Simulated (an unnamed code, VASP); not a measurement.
BN: VASP beside the unnamed code

```
CELL_PARAMETERS angstrom
2.50818 0.00000 0.00000
-1.25409 2.17215 0.00000
0.00000 0.00000 17.50000
ATOMIC_POSITIONS crystal
B 0.33333 0.66667 0.25714
B 0.83333 0.16667 0.53029
N 0.66667 0.33333 0.25714
N 0.16667 0.83333 0.53029
```

Alike in both runs: task single point; functional PBE; dispersion D3(BJ); k mesh 12 × 12 × 1; occupations gaussian, width 0.05 eV; no spin polarisation.

|  | VASP | unnamed code |
| --- | --- | --- |
| version | VASP 6.6.1 | unnamed code |
| potentials or method | VASP PAW PBE potentials, release 64 (B, N) | scalar-relativistic, plane waves, PAW |
| plane-wave cutoff (eV) | 520 | 420 |
| valence electrons in the cell | 16 | 16 |

|  | VASP | unnamed code | unnamed code less VASP |
| --- | --- | --- | --- |
| gap on the k mesh at the Fermi level (eV) | 4.45 | 4.45 | +0.001 |
| least direct gap on the mesh (eV) | 4.65 | 4.65 | -0.001 |
| rms of the force components (eV/Å) | 0.009 | 0.009 | 0.0000 |

How long it took:

|  | VASP | unnamed code |
| --- | --- | --- |
| wall time | not given | 8.6 s |
| run on | 1 core | 1 thread |
| processor | Intel Xeon 8259CL | Arm Neoverse V1 |
| launch command | `mpirun -np 1 vasp_std > vasp.out` | `dft run input.yaml --threads 1 --pin off --max-ram 3072MiB --backend cpu --events-out ev --progress --plain --runs-dir out` |

Each time is that of a single run on a shared host, so it is rough. A time includes anything else that the run computed. The unnamed code was a development build.
